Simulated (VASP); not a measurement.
**SiO2: single point with PBE**

The system is SiO2.

```
CELL_PARAMETERS angstrom
-4.44881 4.44881 2.62273
4.44881 -4.44881 2.62273
4.44881 4.44881 -2.62273
ATOMIC_POSITIONS crystal
Si 0.17733 0.17733 0.35467
Si 0.82267 0.17733 0.00000
Si 0.17733 0.82267 0.00000
Si 0.82267 0.82267 0.64533
O 0.50000 0.50000 0.50000
O 0.00000 0.50000 0.00000
O 0.50000 0.00000 0.00000
O 0.00000 0.00000 0.50000
O 0.00000 0.21194 0.21194
O 0.78806 0.00000 0.78806
O 0.21194 0.00000 0.21194
O 0.00000 0.78806 0.78806
```

* Program: VASP 6.6.1
* Task: single point
* Functional: PBE
* Potentials or basis: VASP PAW PBE potentials, release 64 (Si, O)
* Cutoff: 520 eV
* k mesh: 6 × 6 × 6
* Occupations: gaussian, width 0.02 eV
* Spin: no spin polarisation

```
Pressure               : 4.1 GPa
Largest force          : 0.031 eV/Å
Band gap on the k mesh : 5.42 eV
```

Forces in eV/Å, atoms in the order of the input:
```
Si   0.022  0.022  0.000
Si   0.022 -0.022  0.000
Si  -0.022  0.022  0.000
Si  -0.022 -0.022  0.000
O    0.000  0.000  0.000
O    0.000  0.000  0.000
O    0.000  0.000  0.000
O    0.000  0.000  0.000
O   -0.014  0.000  0.000
O    0.000  0.014  0.000
O    0.000 -0.014  0.000
O    0.014  0.000  0.000
```

Levels at points of the mesh, in eV from the valence-band top:
```tsv
k point	band 30	band 31	band 32	band 33	band 34	band 35
(0.00, 0.00, 0.00)	-0.73	-0.04	0.00	5.42	8.36	8.57
(0.50, 0.00, 0.00)	-0.76	-0.59	-0.31	7.65	7.69	8.65
(0.50, 0.50, 0.00)	-0.45	-0.42	-0.29	6.56	6.98	8.66
(0.50, 0.50, 0.50)	-0.26	-0.02	-0.02	7.55	7.67	7.67
```

Wall time 5.6 min on 1 thread of Intel(R) Xeon(R) Platinum 8488C (Sapphire Rapids) (shared host), peak memory 0.49 GiB.

Caveat: the cell stands under pressure. A k mesh can miss the band edges.
